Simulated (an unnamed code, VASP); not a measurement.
Two plane-wave programs on SiC

File INCAR:

```
  PREC = Accurate
  ENCUT = 520
  EDIFF = 1E-6
  ISMEAR = 0
  SIGMA = 0.05
  LREAL = F
  LASPH = T
  NELM = 100
  ALGO = Normal
  ISIF = 2
  LWAVE = F
  LCHARG = F
  GGA = CA
  NBANDS = 16
```

KPOINTS

```
regular mesh
0
Gamma
  12 12 6
```

POSCAR

```
SiC
1.0
    3.0838793107      0.0000000000      0.0000000000
   -1.5419396554      2.6707178252      0.0000000000
    0.0000000000      0.0000000000      4.9264971988
Si C
2 2
Direct
    0.3333333333      0.6666666667      0.0046041256
    0.6666666667      0.3333333333      0.5046041256
    0.3333333333      0.6666666667      0.3953475106
    0.6666666667      0.3333333333      0.8953475106
```

Input for the unnamed code:

```yaml
crystal:
  lattice:
    - [3.0838793107, 0.0, 0.0]
    - [-1.5419396554, 2.6707178252, 0.0]
    - [0.0, 0.0, 4.9264971988]
  atoms:
    - { symbol: Si, position: [0.3333333333, 0.6666666667, 0.0046041256] }
    - { symbol: Si, position: [0.6666666667, 0.3333333333, 0.5046041256] }
    - { symbol: C, position: [0.3333333333, 0.6666666667, 0.3953475106] }
    - { symbol: C, position: [0.6666666667, 0.3333333333, 0.8953475106] }
basis:
  ecutwfc: 520.0
kpoints:
  mp_grid: { grid: [12, 12, 6] }
hamiltonian:
  xc: lda
  pseudopotentials: { kind: paw, paw: { folder: soft_1 } }
scf:
  occupations: { method: gaussian, width: 0.05 }
output:
  forces: true
  stress: true
  eigenvalues: true
```

Alike in both runs: task single point; functional LDA; k mesh 12 × 12 × 6; occupations gaussian, width 0.05 eV; no spin polarisation.

|  | VASP | unnamed code |
| --- | --- | --- |
| version | VASP 6.6.1 | unnamed code |
| potentials or method | VASP PAW LDA potentials, release 64 (Si, C), cutoff 520 eV | scalar-relativistic, plane waves, PAW |
| valence electrons in the cell | 16 | 16 |

```tsv
	VASP	unnamed code	unnamed code less VASP
gap on the k mesh at the Fermi level (eV)	2.03	2.04	+0.012
least direct gap on the mesh (eV)	3.80	3.82	+0.014
pressure (GPa)	0.3	-0.1	-0.39
traceless stress, the component that is largest in VASP (GPa)	4.13	4.10	-0.033
rms of the force components (eV/Å)	0.550	0.551	+0.0001
```

LDA's correlation is that of Perdew and Zunger in VASP and of Perdew and Wang (1992) in the unnamed code. Atom by atom the forces differ by 0.000 eV/Å (rms over components).

How long it took:

- unnamed code: 9.2 s of wall time on 1 thread of an Arm Neoverse N1, started by `dft run input.yaml --threads 1 --pin off --max-ram 2048MiB --backend cpu --events-out ev --progress --plain --runs-dir out`.

Each run was timed once on a host shared with other jobs, which can slow it. A time includes anything else that the run computed. The unnamed code was a development build. These times show the scale of the cost.
